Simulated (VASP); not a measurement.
# CdTe in VASP: single point with PBE+D3(BJ)

Aim: the single point of CdTe with PBE+D3(BJ).

Everything below comes from runs of VASP 6.6.1. Logs are shortened: lines on timing, memory, paths and dates and some standing lists are left out, and cuts for length are marked.

**1. The cell of the first run**

The cell holds a slab with vacuum, 4 atoms: a = 4.680 Å, b = 4.680 Å, c = 18.560 Å, α = 90.00°, β = 90.00°, γ = 120.00°.

**2. Single point, PBE+D3(BJ) (layers slid over each other)**

File INCAR:

```
SYSTEM = CdTe
ALGO = Normal ; DIPOL = 0.5 0.5 0.386
EDIFF = 1E-6 ; ENCUT = 400
GGA = PE ; GGA_COMPAT = .FALSE.
IDIPOL = 3 ; ISIF = 2
ISMEAR = 0 ; IVDW = 12
LASPH = .TRUE. ; LCHARG = .TRUE.
LDIPOL = .TRUE. ; LELF = .TRUE.
LREAL = .FALSE. ; LVACPOTAV = .TRUE.
LVHAR = .TRUE. ; LWAVE = .FALSE.
NBANDS = 26 ; NELM = 120
NELMDL = -8 ; PREC = Accurate
SIGMA = 0.05
```

File KPOINTS:

```
k-points
0
G
  6 6 1
  0 0 0
```

File POSCAR:

```
CdTe
1.0
    4.6795476115      0.0000000000      0.0000000000
   -2.3397738057      4.0526071098      0.0000000000
    0.0000000000      0.0000000000     18.5598975116
Cd Te
2 2
Direct
    0.3333333333      0.6666666667      0.2710116666
    0.6666666667      0.5555555556      0.5285534312
    0.6666666667      0.3333333333      0.2424582354
    0.3333333333      0.8888888889      0.5000000000
```

Potentials or basis: VASP PAW PBE potentials, release 64 (Cd, Te).

The run is started by

```
> cat potpaw_PBE.64/Cd/POTCAR potpaw_PBE.64/Te/POTCAR > POTCAR
> mpirun -np 1 vasp_std > vasp.out
```

OUTCAR:

```text
SYSTEM = CdTe
   EDIFF = 1E-6
   ENCUT = 400
   GGA = PE
   ISIF = 2
   ISMEAR = 0
   IVDW = 12
   LASPH = .TRUE.
   LREAL = .FALSE.
   NELM = 120
   NELMDL = -8
   PREC = Accurate
 IVDW          = 12

 ion  position               nearest neighbor table
   1  0.333  0.667  0.271-   3 2.75   3 2.75   3 2.75
   2  0.667  0.556  0.529-   4 2.75   4 2.75   4 2.75
   3  0.667  0.333  0.242-   1 2.75   1 2.75   1 2.75
   4  0.333  0.889  0.500-   2 2.75   2 2.75   2 2.75

  LATTYP: Found a hexagonal cell.
 ALAT       =     4.6795476115
 C/A-ratio  =     3.9661734536

  Lattice vectors:

 A1 = (   4.6795476115,   0.0000000000,   0.0000000000)
 A2 = (  -2.3397738057,   4.0526071098,   0.0000000000)
 A3 = (   0.0000000000,   0.0000000000,  18.5598975116)

Analysis of symmetry for initial positions (statically):
=====================================================================
 Subroutine PRICEL returns:
 Original cell was already a primitive cell.

 Routine SETGRP: Setting up the symmetry group for a
 hexagonal supercell.

 Subroutine GETGRP returns: Found  1 space group operations
 (whereof  1 operations were pure point group operations)
 out of a pool of 24 trial point group operations.

The static configuration has the point symmetry C_1 .

Analysis of symmetry for dynamics (positions and initial velocities):
=====================================================================
 Subroutine PRICEL returns:
 Original cell was already a primitive cell.

 Routine SETGRP: Setting up the symmetry group for a
 hexagonal supercell.

 Subroutine GETGRP returns: Found  1 space group operations
 (whereof  1 operations were pure point group operations)
 out of a pool of 24 trial point group operations.

The dynamic configuration has the point symmetry C_1 .

 Subroutine INISYM returns: Found  1 space group operations
 (whereof  1 operations are pure point group operations),
 and found     1 'primitive' translations

----------------------------------------------------------------------------------------

                                     Primitive cell

  volume of cell :     351.9767

  direct lattice vectors                    reciprocal lattice vectors
     4.679547612  0.000000000  0.000000000     0.213695870  0.123377368  0.000000000
    -2.339773806  4.052607110  0.000000000     0.000000000  0.246754737  0.000000000
     0.000000000  0.000000000 18.559897512     0.000000000  0.000000000  0.053879608

  length of vectors
     4.679547612  4.679547611 18.559897512     0.246754737  0.246754737  0.053879608

  position of ions in fractional coordinates (direct lattice)
     0.333333333  0.666666667  0.271011667
     0.666666667  0.555555556  0.528553431
     0.666666667  0.333333333  0.242458235
     0.333333333  0.888888889  0.500000000

  ion indices of the primitive-cell ions
   primitive index   ion index
                 1           1
                 2           2
                 3           3
                 4           4

----------------------------------------------------------------------------------------

 KPOINTS: k-points

Automatic generation of k-mesh.
 Grid dimensions read from file:
 generate k-points for:    6    6    1

 Generating k-lattice:

  Cartesian coordinates                     Fractional coordinates (reciprocal lattice)
     0.035615978  0.020562895  0.000000000     0.166666667  0.000000000  0.000000000
     0.000000000  0.041125789  0.000000000     0.000000000  0.166666667  0.000000000
     0.000000000  0.000000000  0.053879608     0.000000000  0.000000000  1.000000000

  Length of vectors
     0.041125789  0.041125789  0.053879608

  Shift w.r.t. Gamma in fractional coordinates (k-lattice)
     0.000000000  0.000000000  0.000000000

 Subroutine IBZKPT returns following result:
 ===========================================

 Found     20 irreducible k-points:

 Following reciprocal coordinates:
            Coordinates               Weight
  0.000000  0.000000  0.000000      1.000000
  0.166667  0.000000  0.000000      2.000000
  0.000000  0.166667  0.000000      2.000000
 -0.166667  0.166667  0.000000      2.000000
  0.333333  0.000000  0.000000      2.000000
  0.000000  0.333333  0.000000      2.000000
[... 12 lines left out ...]
  0.500000 -0.166667  0.000000      2.000000
  0.333333  0.333333  0.000000      2.000000
   k-points           NKPTS =     20   k-points in BZ     NKDIM =     20   number of bands    NBANDS=     26
   number of dos      NEDOS =    301   number of ions     NIONS =      4
   total plane-waves  NPLWV = 129024
   dimension x,y,z NGX =    32 NGY =   32 NGZ =  126
   dimension x,y,z NGXF=    64 NGYF=   64 NGZF=  252
   ions per type =               2   2
   NGX,Y,Z   is equivalent  to a cutoff of  11.37, 11.37, 11.29 a.u.
   NGXF,Y,Z  is equivalent  to a cutoff of  22.74, 22.74, 22.57 a.u.
 SYSTEM =  CdTe
   PREC   = accura    normal or accurate (medium, high low for compatibility)
   ISTART =      0    job   : 0-new  1-cont  2-samecut
   ICHARG =      2    charge: 1-file 2-atom 10-const
   ISPIN  =      1    spin polarized calculation?
   LNONCOLLINEAR =      F non collinear calculations
   LSORBIT =      F    spin-orbit coupling
   LASPH  =      T    aspherical Exc in radial PAW
   ENCUT  =  400.0 eV  29.40 Ry    5.42 a.u.   7.63  7.63 30.27*2*pi/ulx,y,z
   NELM   =    120;   NELMIN=  2; NELMDL= -8     # of ELM steps
   EDIFF  = 0.1E-05   stopping-criterion for ELM
   LREAL  =      F    real-space projection
[... 7 lines left out ...]
   TEBEG  =    0.0;   TEEND  =   0.0 temperature during run
   PSTRESS=    0.0 pullay stress
   NELECT =      36.0000    total number of electrons
   NUPDOWN=      -1.0000    fix difference up-down
   EMIN   =  10.00;   EMAX   =-10.00  energy-range for DOS
   EFERMI =   0.00;   METHOD = LEGACY
   ISMEAR =     0;   SIGMA  =   0.05  broadening in eV -4-tet -1-fermi 0-gaus
   EFERMI_NEDOS =   21; number of points for ismear=-14 and -15
   IALGO  =     38    algorithm
   IMIX   =      4    mixing-type and parameters
     AMIX     =   0.40;   BMIX     =  1.00
     AMIX_MAG =   1.60;   BMIX_MAG =  1.00
  volume/ion in A,a.u.               =      87.99       593.81
  Fermi-wavevector in a.u.,A,eV,Ry     =   0.765604  1.446782  7.975054  0.586150
  Thomas-Fermi vector in A             =   1.865761
   LORBIT       =      0    0 simple, 1 ext, 2 COOP (PROOUT), +10 PAW based schemes
   GGA     = PE    functional components
   LHFCALC =     F    Hartree Fock is set to
   AEXX    =    0.0000 exact exchange contribution
   IVDW    =    12    specifies the selected vdW correction
   LEPSILON=     F    determine dielectric tensor
   LRPA    =     F    only Hartree local field effects (RPA)
 non-spin polarized calculation
 Gauss-broadening in eV      SIGMA  =   0.05
  energy-cutoff  :      400.00
  volume of cell :      351.98
 maximum number of plane-waves:      6421
 NGX is ok and might be reduce to    32
   NGX = 15   NGY = 15   NGZ = 61

 number of electron      36.0000003 magnetization

 dipolmoment           0.000000      0.000000     -0.169931 electrons x Angstroem

 Free energy of the ion-electron system (eV)
  ---------------------------------------------------
  ext. energy  EPLUGINS =         0.00000000
  ---------------------------------------------------
  free energy    TOTEN  =        -8.64877220 eV

  energy without entropy =       -8.64877220  energy(sigma->0) =       -8.64877220

 E-fermi :  -1.9064     XC(G=0):  -4.1349

 val. band max:       -2.1212425606   @ k =   0.0000   0.0000   0.0000
 cond. band min:      -1.6627386969   @ k =   0.0000   0.0000   0.0000
 fundamental gap:      0.4585038637
 Fermi energy:        -1.9063651087

 k-point     1 :       0.0000    0.0000    0.0000
  band No.  band energies     occupation
      1     -13.3546      2.00000
      2     -12.4864      2.00000
      3     -11.0000      2.00000
      4     -10.9991      2.00000
      5     -10.7363      2.00000
      6     -10.7349      2.00000
[... 18 lines left out ...]
     25       2.7247      0.00000
     26       3.2380      0.00000

 k-point     2 :       0.1667    0.0000    0.0000
  band No.  band energies     occupation
      1     -13.2835      2.00000
      2     -12.4152      2.00000
      3     -10.9695      2.00000
      4     -10.9658      2.00000
      5     -10.7479      2.00000
      6     -10.7360      2.00000
[... 18 lines left out ...]
     25       3.0628      0.00000
     26       3.1141      0.00000

 k-point     3 :       0.0000    0.1667    0.0000
  band No.  band energies     occupation
      1     -13.2834      2.00000
      2     -12.4152      2.00000
      3     -10.9697      2.00000
      4     -10.9658      2.00000
      5     -10.7485      2.00000
      6     -10.7354      2.00000
[... 18 lines left out ...]
     25       3.0721      0.00000
     26       3.1039      0.00000

 k-point     4 :      -0.1667    0.1667    0.0000
  band No.  band energies     occupation
      1     -13.2835      2.00000
      2     -12.4152      2.00000
      3     -10.9690      2.00000
      4     -10.9663      2.00000
      5     -10.7473      2.00000
      6     -10.7366      2.00000
[... 18 lines left out ...]
     25       3.0687      0.00000
     26       3.1131      0.00000
[... 380 lines left out ...]
      1     -13.0753      2.00000
      2     -12.2074      2.00000
      3     -10.8849      2.00000
      4     -10.8430      2.00000
      5     -10.7711      2.00000
      6     -10.7374      2.00000
[... 18 lines left out ...]
     25       3.9000      0.00000
     26       4.3300      0.00000

 k-point    19 :       0.5000   -0.1667    0.0000
  band No.  band energies     occupation
      1     -13.0755      2.00000
      2     -12.2072      2.00000
      3     -10.8853      2.00000
      4     -10.8420      2.00000
      5     -10.7701      2.00000
      6     -10.7385      2.00000
[... 18 lines left out ...]
     25       4.0109      0.00000
     26       4.2359      0.00000

 k-point    20 :       0.3333    0.3333    0.0000
  band No.  band energies     occupation
      1     -13.0424      2.00000
      2     -12.1743      2.00000
      3     -10.8636      2.00000
      4     -10.8365      2.00000
      5     -10.7701      2.00000
      6     -10.7483      2.00000
[... 18 lines left out ...]
     25       3.8401      0.00000
     26       4.3950      0.00000

------------------------ aborting loop because EDIFF is reached ----------------------------------------

 Edisp (eV)   -0.77456

 E8    (eV) :    -0.3553

  FORCE on cell =-STRESS in cart. coord.  units (eV):
  Direction    XX          YY          ZZ          XY          YZ          ZX
  --------------------------------------------------------------------------------------
  -------------------------------------------------------------------------------------
  Total      -0.23345    -0.17123    -0.95836     0.04005    -0.12581     0.04714
  in kB      -1.06263    -0.77943    -4.36242     0.18229    -0.57267     0.21459
  external pressure =       -2.07 kB  Pullay stress =        0.00 kB

 VOLUME and BASIS-vectors are now :
 -----------------------------------------------------------------------------
  energy-cutoff  :      400.00
  volume of cell :      351.98
      direct lattice vectors                 reciprocal lattice vectors
     4.679547612  0.000000000  0.000000000     0.213695870  0.123377368  0.000000000
    -2.339773806  4.052607110  0.000000000     0.000000000  0.246754737  0.000000000
     0.000000000  0.000000000 18.559897512     0.000000000  0.000000000  0.053879608

 POSITION                                       TOTAL-FORCE (eV/Angst)
 -----------------------------------------------------------------------------------
     -0.00000      2.70174      5.02995        -0.010295      0.010324      0.127788
      1.81982      2.25145      9.80990         0.005587      0.003256     -0.042894
      2.33977      1.35087      4.50000         0.000037      0.017592      0.025045
     -0.51995      3.60232      9.27995         0.004672     -0.031172     -0.109939
 -----------------------------------------------------------------------------------
    total drift:                               -0.000165     -0.000133      0.000797

  FREE ENERGIE OF THE ION-ELECTRON SYSTEM (eV)
  ---------------------------------------------------
  free  energy   TOTEN  =        -9.4233358581 eV

  energy  without entropy=       -9.4233358581  energy(sigma->0) =       -9.42333586

 vacuum level on the upper side and lower side of the slab         2.018         3.639
```

It took 4.5 min on 1 thread of Intel Xeon 8481C, shared host; peak memory 0.42 GiB.

What came out:

```
Free energy                : -9.4233 eV
Largest force              : 0.129 eV/Å
Band gap on the k mesh     : 0.46 eV
Dispersion energy per atom : -0.194 eV
```

Forces on the atoms (eV/Å):
```
Cd  -0.010  0.010  0.128
Cd   0.006  0.003 -0.043
Te   0.000  0.018  0.025
Te   0.005 -0.031 -0.110
```

Caveat: the cell differs from its parent crystal (layers slid over each other); semilocal functionals underestimate gaps, and a narrow one can read as zero; spin-orbit coupling is left out, which moves the levels of the heavy elements.
